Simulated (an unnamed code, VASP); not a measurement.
# Pt in VASP and in the unnamed code

```xyz
2
Lattice="2.7252 -0.0726 0.0000 -1.4255 2.3964 0.0000 0.0000 0.0000 4.7069" Properties=species:S:1:pos:R:3 pbc="T T T"
Pt    1.3416    0.7504    3.5302
Pt   -0.0419    1.5734    1.1767
```

Change from the starting cell: engineering shear strain xy -0.0533, normal strain along z +0.0000.

Alike in both runs: task single point; functional PBEsol; k mesh 18 × 18 × 10; occupations gaussian, width 0.15 eV; no spin polarisation.

|  | VASP | unnamed code |
| --- | --- | --- |
| version | VASP 6.6.1 | unnamed code |
| potentials or method | VASP PAW PBE potentials, release 64 (Pt) | scalar-relativistic, plane waves, PAW |
| plane-wave cutoff (eV) | 520 | 420 |
| valence electrons in the cell | 20 | 36 |

|  | VASP | unnamed code | unnamed code less VASP |
| --- | --- | --- | --- |
| gap on the k mesh at the Fermi level (eV) | none | none | - |
| pressure (GPa) | 0.6 | 1.0 | +0.38 |
| traceless stress, the component that is largest in VASP (GPa) | 6.64 | 6.69 | +0.046 |
| rms of the force components (eV/Å) | 0.020 | 0.020 | -0.0003 |

VASP's potentials were made for PBE, not for PBEsol. Atom by atom the forces differ by 0.000 eV/Å (rms over components). A gap of «none» marks a metal or a gap that the smearing closes. VASP's potentials hold 20 valence electrons a cell and the unnamed code's 36, so a difference there can come from the potentials and not from the codes.

Spin-orbit coupling is off throughout.

Cost of the runs:

- unnamed code: 46 s of wall time on 1 thread of an Arm Neoverse N1, started by `dft run input.yaml --threads 1 --pin off --max-ram 2048MiB --backend cpu --events-out ev --progress --plain --runs-dir out`.

Each time is that of a single run on a host shared with other jobs, which can slow it. A time includes anything else that the run computed. The unnamed code was a development build.
